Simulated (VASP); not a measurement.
# MnO2 (P-3m1) in VASP: single point with LDA

Aim: the single point of MnO2 with LDA.

Program: VASP 6.6.1. These are calculated values, not measurements. Logs are shortened: lines on timing, memory, paths and dates and some standing lists are left out, and cuts for length are marked.

## Step 1: The cell of the first run

It takes space group P-3m1 (No. 164, trigonal). The conventional cell has a = 2.857 Å, b = 2.857 Å, c = 4.601 Å, α = 90.00°, β = 90.00°, γ = 120.00°. Within 2.5 Å of Mn (site symmetry -3m) lie 6 O at 1.90 Å. Within 2.6 Å of O (site symmetry 3m) lie 3 Mn at 1.90 Å and 3 O at 2.51 Å.

## Step 2: Single point, LDA, collinear spin, zero start

The input, INCAR:

```
PREC     = Accurate       # precision mode
ENCUT    = 700            # plane-wave cutoff, eV
EDIFF    = 1E-6           # SCF threshold, eV
ISMEAR   = -1             # smearing method
SIGMA    = 0.03           # smearing width, eV
LREAL    = False          # projectors in reciprocal space
LASPH    = True           # aspherical terms in the spheres
NELM     = 200            # most SCF steps
ALGO     = Normal         # electronic algorithm
ISIF     = 2              # what is computed and relaxed
LWAVE    = False          # write WAVECAR
LCHARG   = False          # write CHGCAR
ISPIN    = 2              # spin polarisation
MAGMOM   = 0 0 0          # initial moments
LORBIT   = 11             # projections on sites
NUPDOWN  = 0.0            # fixed moment
LMAXMIX  = 4              # l up to which the mixer works
GGA      = CA             # functional
NBANDS   = 24             # bands
GGA_COMPAT= False
```

The input, KPOINTS:

```
regular mesh
0
Gamma
  11 11 6
```

The input, POSCAR:

```
MnO2
1.0
    2.8565781804      0.0000000000      0.0000000000
   -1.4282890902      2.4738692722      0.0000000000
    0.0000000000      0.0000000000      4.6013740589
Mn O
1 2
Direct
    0.0000000000      0.0000000000      0.5000000000
    0.6666666667      0.3333333333      0.2937074300
    0.3333333333      0.6666666667      0.7062925700
```

Potentials or basis: VASP PAW LDA potentials, release 64 (Mn_sv, O).

Command:

```sh
$ cat potpaw_LDA.64/Mn_sv/POTCAR potpaw_LDA.64/O/POTCAR > POTCAR
$ mpirun -np 1 vasp_std > vasp.out
```

OUTCAR:

```text
PREC = Accurate
   ENCUT = 700
   EDIFF = 1E-6
   ISMEAR = -1
   LREAL = False
   LASPH = True
   NELM = 200
   ISIF = 2
   ISPIN = 2
   LORBIT = 11
   NUPDOWN = 0.0
   GGA = CA

 ion  position               nearest neighbor table
   1  0.000  0.000  0.500-   2 1.90   3 1.90   2 1.90   3 1.90   2 1.90   3 1.90
   2  0.667  0.333  0.294-   1 1.90   1 1.90   1 1.90
   3  0.333  0.667  0.706-   1 1.90   1 1.90   1 1.90

  LATTYP: Found a hexagonal cell.
 ALAT       =     2.8565781804
 C/A-ratio  =     1.6107992739

  Lattice vectors:

 A1 = (   2.8565781804,   0.0000000000,   0.0000000000)
 A2 = (  -1.4282890902,   2.4738692722,   0.0000000000)
 A3 = (   0.0000000000,   0.0000000000,   4.6013740589)

Analysis of symmetry for initial positions (statically):
=====================================================================
 Subroutine PRICEL returns:
 Original cell was already a primitive cell.

 Routine SETGRP: Setting up the symmetry group for a
 hexagonal supercell.

 Subroutine GETGRP returns: Found 12 space group operations
 (whereof 12 operations were pure point group operations)
 out of a pool of 24 trial point group operations.

The static configuration has the point symmetry D_3d.

Analysis of symmetry for dynamics (positions and initial velocities):
=====================================================================
 Subroutine PRICEL returns:
 Original cell was already a primitive cell.

 Routine SETGRP: Setting up the symmetry group for a
 hexagonal supercell.

 Subroutine GETGRP returns: Found 12 space group operations
 (whereof 12 operations were pure point group operations)
 out of a pool of 24 trial point group operations.

The dynamic configuration has the point symmetry D_3d.

Analysis of structural, dynamic, and magnetic symmetry:
=====================================================================
 Subroutine PRICEL returns:
 Original cell was already a primitive cell.

 Routine SETGRP: Setting up the symmetry group for a
 hexagonal supercell.

 Subroutine GETGRP returns: Found 12 space group operations
 (whereof 12 operations were pure point group operations)
 out of a pool of 24 trial point group operations.

The overall configuration has the point symmetry D_3d.

 Subroutine INISYM returns: Found 12 space group operations
 (whereof 12 operations are pure point group operations),
 and found     1 'primitive' translations

----------------------------------------------------------------------------------------

                                     Primitive cell

  volume of cell :      32.5170

  direct lattice vectors                    reciprocal lattice vectors
     2.856578180  0.000000000  0.000000000     0.350069187  0.202112539  0.000000000
    -1.428289090  2.473869272  0.000000000     0.000000000  0.404225078  0.000000000
     0.000000000  0.000000000  4.601374059     0.000000000  0.000000000  0.217326387

  length of vectors
     2.856578180  2.856578180  4.601374059     0.404225078  0.404225078  0.217326387

  position of ions in fractional coordinates (direct lattice)
     0.000000000  0.000000000  0.500000000
     0.666666667  0.333333333  0.293707430
     0.333333333  0.666666667  0.706292570

  ion indices of the primitive-cell ions
   primitive index   ion index
                 1           1
                 2           2
                 3           3

----------------------------------------------------------------------------------------

 KPOINTS: regular mesh

Automatic generation of k-mesh.
 Grid dimensions read from file:
 generate k-points for:   11   11    6

 Generating k-lattice:

  Cartesian coordinates                     Fractional coordinates (reciprocal lattice)
     0.031824472  0.018373867  0.000000000     0.090909091  0.000000000  0.000000000
     0.000000000  0.036747734  0.000000000     0.000000000  0.090909091  0.000000000
     0.000000000  0.000000000  0.036221065     0.000000000  0.000000000  0.166666667

  Length of vectors
     0.036747734  0.036747734  0.036221065

  Shift w.r.t. Gamma in fractional coordinates (k-lattice)
     0.000000000  0.000000000  0.000000000

 Subroutine IBZKPT returns following result:
 ===========================================

 Found     84 irreducible k-points:

 Following reciprocal coordinates:
            Coordinates               Weight
  0.000000  0.000000  0.000000      1.000000
  0.090909  0.000000  0.000000      6.000000
  0.181818  0.000000  0.000000      6.000000
  0.272727  0.000000  0.000000      6.000000
  0.363636  0.000000  0.000000      6.000000
  0.454545  0.000000  0.000000      6.000000
[... 16 lines left out ...]
  0.000000  0.272727  0.166667      6.000000
  0.363636  0.000000  0.166667      6.000000
 [... further k-points ...]
   k-points           NKPTS =     84   k-points in BZ     NKDIM =     84   number of bands    NBANDS=     24
   number of dos      NEDOS =    301   number of ions     NIONS =      3
   total plane-waves  NPLWV =  31360
   dimension x,y,z NGX =    28 NGY =   28 NGZ =   40
   dimension x,y,z NGXF=    56 NGYF=   56 NGZF=   80
   ions per type =               1   2
   NGX,Y,Z   is equivalent  to a cutoff of  16.30, 16.30, 14.45 a.u.
   NGXF,Y,Z  is equivalent  to a cutoff of  32.59, 32.59, 28.90 a.u.
 SYSTEM =  unknown system
   PREC   = accura    normal or accurate (medium, high low for compatibility)
   ISTART =      0    job   : 0-new  1-cont  2-samecut
   ICHARG =      2    charge: 1-file 2-atom 10-const
   ISPIN  =      2    spin polarized calculation?
   LNONCOLLINEAR =      F non collinear calculations
   LSORBIT =      F    spin-orbit coupling
   LASPH  =      T    aspherical Exc in radial PAW
   ENCUT  =  700.0 eV  51.45 Ry    7.17 a.u.   6.16  6.16  9.93*2*pi/ulx,y,z
   NELM   =    200;   NELMIN=  2; NELMDL= -5     # of ELM steps
   EDIFF  = 0.1E-05   stopping-criterion for ELM
   LREAL  =      F    real-space projection
   EDIFFG = 0.1E-04   stopping-criterion for IOM
   NSW    =      0    number of steps for IOM
   IBRION =     -1    ionic relax: 0-MD 1-quasi-New 2-CG
   NFREE  =      0    steps in history (QN), initial steepest desc. (CG)
   ISIF   =      2    stress and relaxation
   ISYM   =      2    0-nonsym 1-usesym 2-fastsym
   POTIM  = 0.5000    time-step for ionic-motion
   TEBEG  =    0.0;   TEEND  =   0.0 temperature during run
   PSTRESS=    0.0 pullay stress
   NELECT =      27.0000    total number of electrons
   NUPDOWN=       0.0000    fix difference up-down
   EMIN   =  10.00;   EMAX   =-10.00  energy-range for DOS
   EFERMI =   0.00;   METHOD = LEGACY
   ISMEAR =    -1;   SIGMA  =   0.03  broadening in eV -4-tet -1-fermi 0-gaus
   EFERMI_NEDOS =   21; number of points for ismear=-14 and -15
   IALGO  =     38    algorithm
   IMIX   =      4    mixing-type and parameters
     AMIX     =   0.40;   BMIX     =  1.00
     AMIX_MAG =   1.60;   BMIX_MAG =  1.00
  volume/ion in A,a.u.               =      10.84        73.15
  Fermi-wavevector in a.u.,A,eV,Ry     =   1.538719  2.907757 32.213913  2.367656
  Thomas-Fermi vector in A             =   2.645048
   LORBIT       =     11    0 simple, 1 ext, 2 COOP (PROOUT), +10 PAW based schemes
   GGA     = CA    functional components
   LHFCALC =     F    Hartree Fock is set to
   AEXX    =    0.0000 exact exchange contribution
   IVDW    =     0    specifies the selected vdW correction
   LEPSILON=     F    determine dielectric tensor
   LRPA    =     F    only Hartree local field effects (RPA)
 spin polarized calculation
  energy-cutoff  :      700.00
  volume of cell :       32.52
 maximum number of plane-waves:      1387
 NGX is ok and might be reduce to    28

 number of electron      26.9999998 magnetization      -0.0000000

 number of electron      26.9999998 magnetization       0.0000000

 Free energy of the ion-electron system (eV)
  ---------------------------------------------------
  ext. energy  EPLUGINS =         0.00000000
  ---------------------------------------------------
  free energy    TOTEN  =       -25.48300863 eV

  energy without entropy =      -25.46794566  energy(sigma->0) =      -25.47547715

 E-fermi :   4.2954     XC(G=0): -11.5014

 val. band max:        4.2854382408   @ k =   0.2727   0.1818   0.1667
 cond. band min:       4.2983765077   @ k =   0.3636   0.1818   0.0000
 fundamental gap:      0.0129382670
 Fermi energy:         4.2953742175

 spin component 1

 k-point     1 :       0.0000    0.0000    0.0000
  band No.  band energies     occupation
      1     -74.8336      1.00000
      2     -44.0716      1.00000
      3     -44.0716      1.00000
      4     -43.8908      1.00000
      5     -15.4064      1.00000
      6     -13.0673      1.00000
[... 16 lines left out ...]
     23      26.2047      0.00000
     24      27.8451      0.00000

 k-point     2 :       0.0909    0.0000    0.0000
  band No.  band energies     occupation
      1     -74.8320      1.00000
      2     -44.0865      1.00000
      3     -44.0749      1.00000
      4     -43.8882      1.00000
      5     -15.2982      1.00000
      6     -13.0985      1.00000
[... 16 lines left out ...]
     23      25.0981      0.00000
     24      28.0889      0.00000
[... 565 lines left out ...]
     23      23.3703      0.00000
     24      25.3757      0.00000

 k-point    24 :       0.3636    0.0000    0.1667
  band No.  band energies     occupation
      1     -74.8160      1.00000
      2     -44.2266      1.00000
      3     -44.1062      1.00000
      4     -43.8639      1.00000
      5     -14.1018      1.00000
      6     -13.4632      1.00000
[... 16 lines left out ...]
     23      23.0212      0.00000
     24      25.0659      0.00000

 [... further k-points ...]

 spin component 2

 k-point     1 :       0.0000    0.0000    0.0000
  band No.  band energies     occupation
      1     -74.8336      1.00000
      2     -44.0716      1.00000
      3     -44.0716      1.00000
      4     -43.8908      1.00000
      5     -15.4064      1.00000
      6     -13.0673      1.00000
[... 16 lines left out ...]
     23      26.2047      0.00000
     24      27.8403      0.00000

 k-point     2 :       0.0909    0.0000    0.0000
  band No.  band energies     occupation
      1     -74.8320      1.00000
      2     -44.0865      1.00000
      3     -44.0749      1.00000
      4     -43.8882      1.00000
      5     -15.2982      1.00000
      6     -13.0985      1.00000
[... 16 lines left out ...]
     23      25.0981      0.00000
     24      28.2976      0.00000
[... 565 lines left out ...]
     23      23.3703      0.00000
     24      25.3757      0.00000

 k-point    24 :       0.3636    0.0000    0.1667
  band No.  band energies     occupation
      1     -74.8160      1.00000
      2     -44.2266      1.00000
      3     -44.1062      1.00000
      4     -43.8639      1.00000
      5     -14.1018      1.00000
      6     -13.4632      1.00000
[... 16 lines left out ...]
     23      23.0212      0.00000
     24      25.0659      0.00000

 [... further k-points ...]

------------------------ aborting loop because EDIFF is reached ----------------------------------------

  FORCE on cell =-STRESS in cart. coord.  units (eV):
  Direction    XX          YY          ZZ          XY          YZ          ZX
  --------------------------------------------------------------------------------------
  -------------------------------------------------------------------------------------
  Total       -4.4991873     -4.4991873     -2.0623061      0.0000000     -0.0000000      0.0000000
  in kB     -221.6839516   -221.6839516   -101.6139458      0.0000000     -0.0000000      0.0000000
  external PRESSURE =    -181.6606164 kB  Pullay stress =       0.0000000 kB

 VOLUME and BASIS-vectors are now :
 -----------------------------------------------------------------------------
  energy-cutoff  :      700.00
  volume of cell :       32.52
      direct lattice vectors                 reciprocal lattice vectors
     2.856578180  0.000000000  0.000000000     0.350069187  0.202112539  0.000000000
    -1.428289090  2.473869272  0.000000000     0.000000000  0.404225078  0.000000000
     0.000000000  0.000000000  4.601374059     0.000000000  0.000000000  0.217326387

 POSITION                                       TOTAL-FORCE (eV/Angst)
 -----------------------------------------------------------------------------------
      0.00000      0.00000      2.30069         0.000000      0.000000      0.000000
      1.42829      0.82462      1.35146        -0.000000      0.000000      0.905934
     -0.00000      1.64925      3.24992         0.000000     -0.000000     -0.905934
 -----------------------------------------------------------------------------------
    total drift:                               -0.000000     -0.000000      0.000000

  FREE ENERGIE OF THE ION-ELECTRON SYSTEM (eV)
  ---------------------------------------------------
  free  energy   TOTEN  =       -25.4830086282 eV

  energy  without entropy=      -25.4679456632  energy(sigma->0) =      -25.47547715

 total charge

# of ion       s       p       d       tot
------------------------------------------
    1        2.201   6.099   4.562  12.862
    2        1.569   3.362   0.000   4.931
    3        1.569   3.362   0.000   4.931
--------------------------------------------------
tot          5.338  12.823   4.562  22.723

 magnetization (x)

# of ion       s       p       d       tot
------------------------------------------
    1        0.000   0.000   0.000   0.000
    2       -0.000  -0.000   0.000  -0.000
    3       -0.000  -0.000   0.000  -0.000
--------------------------------------------------
tot          0.000  -0.000   0.000  -0.000
```

Run time: 92 s. Hardware: 1 thread of Intel Xeon 6975P-C (Granite Rapids), shared host; peak memory 0.26 GiB.

Results:

```yaml
Free_energy: -25.4830 eV
Pressure: -18.2 GPa
Largest_force: 0.906 eV/Å
Net_moment: 0.00 μB per cell
Valence_electrons_inside_the_program's_atomic_spheres: Mn 12.86; O 4.93
```

Forces on the atoms (eV/Å):
```
Mn   0.000  0.000  0.000
O    0.000  0.000  0.906
O    0.000  0.000 -0.906
```

Caveat: the stress differs along the axes, from -22 to -10 GPa; the total moment is fixed, so each spin has its own Fermi level.
